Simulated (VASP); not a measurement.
CsPbCl3, 5 atoms in the cell. The structure is cubic, space group Pm-3m (No. 221). Conventional cell: a = 5.561 Å, b = 5.561 Å, c = 5.561 Å, α = 90.00°, β = 90.00°, γ = 90.00°. Cs (site symmetry m-3m) has 12 Cl at 3.93 Å and 8 Pb at 4.82 Å within 5.2 Å. Within 3.7 Å of Pb (site symmetry m-3m) lie 6 Cl at 2.78 Å. Within 3.7 Å of Cl (site symmetry 4/mmm) lie 2 Pb at 2.78 Å. 

- Program: VASP 6.6.1
- Task: single point
- Functional: r2SCAN
- Potentials or basis: VASP PAW PBE potentials, release 64 (Cs_sv, Pb_d, Cl)
- Cutoff: 520 eV
- k mesh: 4 × 4 × 4
- Occupations: gaussian, width 0.01 eV
- Spin: no spin polarisation
- Dipole correction: no
- Further INCAR settings: ALGO = Normal; EDIFF = 1e-06; NBANDS = 30

Potentials or basis: VASP PAW PBE potentials, release 64 (Cs_sv, Pb_d, Cl).

Run with:

```sh
$ cat potpaw_PBE.64/Cs_sv/POTCAR potpaw_PBE.64/Pb_d/POTCAR potpaw_PBE.64/Cl/POTCAR > POTCAR
$ cp INCAR.step1 INCAR
$ mpirun -np 1 vasp_std > vasp.out
$ cp INCAR.step2 INCAR
$ mpirun -np 1 vasp_std > vasp.out
```

Hardware: 1 thread of Intel Xeon 8481C, with other jobs on the host.

**Question.** How long does it take, and how much memory?

**Answer.** Wall time 110 s on 1 thread of Intel Xeon 8481C, on a shared host, peak memory 0.31 GiB. Counts: k points 10.
